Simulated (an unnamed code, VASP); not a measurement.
Nb in VASP and in the unnamed code

```
Nb
1.0
    -1.65565    1.65565    1.65565
     1.65565   -1.65565    1.65565
     1.65565    1.65565   -1.65565
Nb
1
Cartesian
  0.0000 0.0000 0.0000
```

Alike in both runs: functional PBE; k mesh 18 × 18 × 18; occupations gaussian, width 0.1 eV; non-collinear spin, spin-orbit coupling.

The unnamed code relaxed the structure, and its values are those at the end. VASP's run is a single point on that final structure, the one shown.

```csv
,VASP,unnamed code
version,VASP 6.6.1,unnamed code
potentials or method,"VASP PAW PBE potentials, release 64 (Nb_sv)","plane waves, PAW"
plane-wave cutoff (eV),500,420
valence electrons in the cell,13,13
```

The unnamed code gave:

* pressure (GPa): 0.0

Q: Which values does VASP return?

A: Pressure (GPa): -0.4.

Time and hardware:

- unnamed code: 107 s of wall time on 1 thread of an Arm Neoverse N1, started by `dft run input.yaml --threads 1 --pin off --max-ram 3072MiB --backend cpu --events-out ev --progress --plain --runs-dir out`.

Each time is that of a single run on a shared host, so it is rough. The unnamed code's time covers its whole relaxation, of 5 steps. The unnamed code was a development build.
